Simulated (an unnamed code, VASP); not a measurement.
Two plane-wave programs on OsSe

File INCAR:

```
SYSTEM = OsSe
PREC = Accurate ; ENCUT = 520
EDIFF = 1E-7 ; ISMEAR = 0
SIGMA = 0.05 ; LREAL = .False.
LASPH = .True. ; NELM = 150
ALGO = Normal ; ISIF = 2
LWAVE = .False. ; LCHARG = .True.
ISPIN = 2 ; MAGMOM = 0.05 0
LORBIT = 11 ; LMAXMIX = 4
GGA = PE ; LELF = .True.
LVHAR = .True. ; NBANDS = 18
```

Contents of KPOINTS:

```
Automatic mesh
0
Gamma
  10 10 10
  0 0 0
```

File POSCAR:

```
OsSe
1.0
    0.0000000000      2.7546421506      2.7546421506
    2.7546421506      0.0000000000      2.7546421506
    2.7546421506      2.7546421506      0.0000000000
Os Se
1 1
Direct
   -0.0145209424      0.0145209424      0.0145209424
    0.2500000000      0.2500000000      0.2500000000
```

Input for the unnamed code:

```yaml
crystal:
  lattice:
    - [0.0, 2.7546421506, 2.7546421506]
    - [2.7546421506, 0.0, 2.7546421506]
    - [2.7546421506, 2.7546421506, 0.0]
  atoms:
    - { symbol: Os, position: [-0.0145209424, 0.0145209424, 0.0145209424], spin: 0.05 }
    - { symbol: Se, position: [0.25, 0.25, 0.25] }
basis:
  ecutwfc: 420
  ecutrho_ratio: 4
kpoints:
  mp_grid: { grid: [10, 10, 10] }
hamiltonian:
  xc: pbe
scf:
  occupations: { method: gaussian, width: 0.05 }
  lower_state_search: "off"
output:
  forces: true
  stress: true
  eigenvalues: true
  populations: true
  write_density: true
  write_potential: true
  elf: true
  volumetric_format: npy
magnetization:
  spin_polarized: true
checkpoint:
  read: start.run
  write: ck
  compress: false
  write_wavefunctions: false
  write_every: 100000
```

Alike in both runs: task single point; functional PBE; k mesh 10 × 10 × 10; occupations gaussian, width 0.05 eV; collinear spin.

|  | VASP | unnamed code |
| --- | --- | --- |
| version | VASP 6.6.1 | unnamed code |
| potentials or method | VASP PAW PBE potentials, release 64 (Os, Se) | scalar-relativistic, plane waves, PAW |
| plane-wave cutoff (eV) | 520 | 420 |
| valence electrons in the cell | 14 | 32 |

The unnamed code gave:

- gap on the k mesh at the Fermi level (eV): none
- pressure (GPa): 0.6
- traceless stress, the component that is largest in VASP (GPa): 4.63
- rms of the force components (eV/Å): 0.687
- net moment per atom (μB): 0.00

Problem. What did VASP give for the same quantities?

Solution. gap on the k mesh at the Fermi level (eV): none; pressure (GPa): 1.2; traceless stress, the component that is largest in VASP (GPa): 4.79; rms of the force components (eV/Å): 0.703; net moment per atom (μB): 0.00.

Atom by atom the forces differ by 0.016 eV/Å (rms over components). A gap of «none» marks a metal or a gap that the smearing closes. With one functional, cell and mesh, what is left measures potentials, basis and numerics. VASP's potentials hold 14 valence electrons a cell and the unnamed code's 32, so a difference there can come from the potentials and not from the codes. The unnamed code's warnings: seeded moment not kept.

Neither program's run includes spin-orbit coupling.

Run times:

- unnamed code: 6.5 s of wall time on 2 threads of an AMD EPYC 9R45 (Zen 5), started by `dft run input.yaml --threads 2 --pin off --max-ram 2662MiB --backend cpu --events-out ev --progress --plain --runs-dir out`.

Each time is that of a single run on a host shared with other jobs, which can slow it. A time includes anything else that the run computed. The unnamed code was a development build. These times show the scale of the cost.
